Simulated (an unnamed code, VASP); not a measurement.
## One calculation of Cu16O3, two programs

INCAR

```
SYSTEM = Cu16O3
ALGO = Normal ; DIPOL = 0.5 0.5 0.442
EDIFF = 1E-7 ; ENCUT = 520
GGA = PE ; IDIPOL = 3
ISIF = 2 ; ISMEAR = 0
IVDW = 12 ; LASPH = .True.
LCHARG = .True. ; LDIPOL = .True.
LELF = .True. ; LREAL = Auto
LVACPOTAV = .True. ; LVHAR = .True.
LWAVE = .False. ; NBANDS = 112
NELM = 80 ; PREC = Accurate
SIGMA = 0.1
```

The input KPOINTS:

```
k-points
0
Gamma
  4 4 1
  0 0 0
```

Contents of POSCAR:

```
Cu16O3
1.0
    5.0393684365      0.0000000000      0.0000000000
    0.0000000000      5.0393684365      0.0000000000
    0.0000000000      0.0000000000     25.5925573916
Cu O
16 3
Direct
    0.2500000000      0.2500000000      0.3125908785
    0.2500000000      0.7500000000      0.3125908785
    0.7500000000      0.2500000000      0.3125908785
    0.7500000000      0.7500000000      0.3125908785
    0.5000000000      0.5000000000      0.3822082197
    0.5000000000      0.0000000000      0.3822082197
    0.0000000000      0.5000000000      0.3822082197
    0.0000000000      0.0000000000      0.3822082197
    0.7499141931      0.7517043446      0.4537562525
    0.7499596888      0.2520103700      0.4524913358
    0.2499832896      0.7506905520      0.4530725180
    0.2500062926      0.2510100194      0.4518063340
    0.0031024624      0.0009724921      0.5242190788
    0.0024447824      0.5032738498      0.5244823024
    0.4974813269      0.0012986468      0.5242681294
    0.4972767782      0.5035411877      0.5245294825
   -0.2503551206     -0.3885799237      0.5798725534
   -0.2492650534     -0.1047165810      0.5796124669
    0.2498970389      0.2520348645      0.5569493973
```

Input for the unnamed code:

```yaml
crystal:
  lattice:
    - [5.0393684365, 0.0, 0.0]
    - [0.0, 5.0393684365, 0.0]
    - [0.0, 0.0, 25.5925573916]
  atoms:
    - { symbol: Cu, position: [0.25, 0.25, 0.3125908785] }
    - { symbol: Cu, position: [0.25, 0.75, 0.3125908785] }
    - { symbol: Cu, position: [0.75, 0.25, 0.3125908785] }
    - { symbol: Cu, position: [0.75, 0.75, 0.3125908785] }
    - { symbol: Cu, position: [0.5, 0.5, 0.3822082197] }
    - { symbol: Cu, position: [0.5, 0.0, 0.3822082197] }
    - { symbol: Cu, position: [0.0, 0.5, 0.3822082197] }
    - { symbol: Cu, position: [0.0, 0.0, 0.3822082197] }
    - { symbol: Cu, position: [0.7499141931, 0.7517043446, 0.4537562525] }
    - { symbol: Cu, position: [0.7499596888, 0.25201037, 0.4524913358] }
    - { symbol: Cu, position: [0.2499832896, 0.750690552, 0.453072518] }
    - { symbol: Cu, position: [0.2500062926, 0.2510100194, 0.451806334] }
    - { symbol: Cu, position: [0.0031024624, 0.0009724921, 0.5242190788] }
    - { symbol: Cu, position: [0.0024447824, 0.5032738498, 0.5244823024] }
    - { symbol: Cu, position: [0.4974813269, 0.0012986468, 0.5242681294] }
    - { symbol: Cu, position: [0.4972767782, 0.5035411877, 0.5245294825] }
    - { symbol: O, position: [-0.2503551206, -0.3885799237, 0.5798725534] }
    - { symbol: O, position: [-0.2492650534, -0.104716581, 0.5796124669] }
    - { symbol: O, position: [0.2498970389, 0.2520348645, 0.5569493973] }
basis:
  ecutwfc: 420
kpoints:
  mp_grid: { grid: [4, 4, 1] }
hamiltonian:
  xc: pbe
  dispersion: d3bj
scf:
  occupations: { method: gaussian, width: 0.1 }
output:
  forces: true
  eigenvalues: true
  write_density: true
  volumetric_format: npy
efield:
  axis: 3
  dipole_correction: true
  ramp_width: 0.04
```

Alike in both runs: task single point; functional PBE; dispersion D3(BJ); k mesh 4 × 4 × 1; occupations gaussian, width 0.1 eV; no spin polarisation.

|  | VASP | unnamed code |
| --- | --- | --- |
| version | VASP 6.6.1 | unnamed code |
| potentials or method | VASP PAW PBE potentials, release 64 (Cu, O) | scalar-relativistic, plane waves, PAW |
| plane-wave cutoff (eV) | 520 | 420 |
| valence electrons in the cell | 194 | 322 |

VASP gave:

* gap on the k mesh at the Fermi level (eV): none
* rms of the force components (eV/Å): 0.041
* work function, face that differs most (eV): 6.65

**Question.** Which values does the unnamed code return?

**Answer.** gap on the k mesh at the Fermi level (eV): none; rms of the force components (eV/Å): 0.019; work function, face that differs most (eV): 6.61.

Atom by atom the forces differ by 0.038 eV/Å (rms over components). A gap of «none» marks a metal or a gap that the smearing closes. VASP's potentials hold 194 valence electrons a cell and the unnamed code's 322, so a difference there can come from the potentials and not from the codes.

How long it took:

- unnamed code: 42 s of wall time on 4 threads of an Intel Xeon Platinum 8488C (Sapphire Rapids), started by `dft run input.yaml --threads 4 --pin off --max-ram 12288MiB --backend cpu --events-out ev --progress --plain --runs-dir out`.

Each time is that of a single run on a host shared with other jobs, which can slow it. A run may also have computed things that aren't shown. The unnamed code was a development build.
